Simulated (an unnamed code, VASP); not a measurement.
Pt: VASP beside the unnamed code

```
CELL_PARAMETERS angstrom
2.74830 0.00000 0.00000
-1.37415 2.38010 0.00000
0.00000 0.00000 4.74559
ATOMIC_POSITIONS crystal
Pt 0.66667 0.33333 0.75000
Pt 0.33333 0.66667 0.25000
```

Alike in both runs: task single point; functional LDA; k mesh 21 × 21 × 10; occupations gaussian, width 0.15 eV; no spin polarisation.

|  | VASP | unnamed code |
| --- | --- | --- |
| version | VASP 6.6.1 | unnamed code |
| potentials or method | VASP PAW LDA potentials, release 64 (Pt_sv_GW) | scalar-relativistic, plane waves, PAW |
| plane-wave cutoff (eV) | 570 | 420 |
| valence electrons in the cell | 36 | 36 |

```tsv
	VASP	unnamed code	unnamed code less VASP
gap on the k mesh at the Fermi level (eV)	none	none	-
pressure (GPa)	-12.1	-11.7	+0.37
traceless stress, the component that is largest in VASP (GPa)	0.26	0.49	+0.229
```

The unnamed code warns that its potentials were made for another functional, while VASP's fit it. LDA's correlation is that of Perdew and Zunger in VASP and of Perdew and Wang (1992) in the unnamed code. A gap of «none» marks a metal or a gap that the smearing closes.

Spin-orbit coupling is off throughout.

Time and hardware:

|  | VASP | unnamed code |
| --- | --- | --- |
| wall time | not given | 2.1 s |
| run on | 1 core | 2 threads |
| processor | Intel Xeon Platinum 8259CL (Skylake/Cascade Lake) | Intel Xeon 6975P-C (Granite Rapids) |
| launch command | `mpirun -np 1 vasp_std > vasp.out` | `dft run input.yaml --threads 2 --pin off --max-ram 4096MiB --backend cpu --events-out ev --progress --plain --runs-dir out` |

Each run was timed once on a shared host, so it is rough. A run may also have computed things that aren't shown. The unnamed code was a development build. These times show the scale of the cost.
